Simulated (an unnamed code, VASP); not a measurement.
# SiGe7 in VASP and in the unnamed code

```
Si Ge
1.0
     4.04500    0.00000    0.00000
     0.00000    4.04500    0.00000
     0.00000    0.00000   11.43565
Si Ge
1 7
Direct
  0.00000 0.00000 0.00000
  0.00000 0.50000 0.87968
  0.50000 0.50000 0.75280
  0.50000 0.00000 0.62647
  0.00000 0.00000 0.50000
  0.50000 0.00000 0.12032
  0.50000 0.50000 0.24720
  0.00000 0.50000 0.37353
```

Alike in both runs: functional PBE; k mesh 10 × 10 × 4; occupations gaussian, width 0.01 eV; no spin polarisation.

The unnamed code relaxed the structure, and its values are those at the end. VASP's run is a single point on that final structure, the one shown.

|  | VASP | unnamed code |
| --- | --- | --- |
| version | VASP 6.6.1 | unnamed code |
| potentials or method | VASP PAW PBE potentials, release 64 (Si, Ge_d) | scalar-relativistic, plane waves, PAW |
| plane-wave cutoff (eV) | 520 | 420 |
| valence electrons in the cell | 102 | 102 |

```csv
,VASP,unnamed code,unnamed code less VASP
gap on the k mesh at the Fermi level (eV),none,none,-
pressure (GPa),-0.1,0.0,+0.06
```

A gap of «none» marks a metal or a gap that the smearing closes. With one functional, cell and mesh, what is left measures potentials, basis and numerics.

How long it took:

|  | VASP | unnamed code |
| --- | --- | --- |
| wall time | not given | 265 s |
| run on | 1 core | 1 thread |
| processor | Intel Xeon Platinum 8488C (Sapphire Rapids) | Intel Xeon Platinum 8259CL (Skylake/Cascade Lake) |
| launch command | `mpirun -np 1 vasp_std > vasp.out` | `dft run input.yaml --threads 1 --pin off --max-ram 2560MiB --backend cpu --events-out ev --progress --plain --runs-dir out` |

Each run was timed once on a host shared with other jobs, which can slow it. The unnamed code's time covers its whole relaxation, of 4 steps. The unnamed code was a development build.
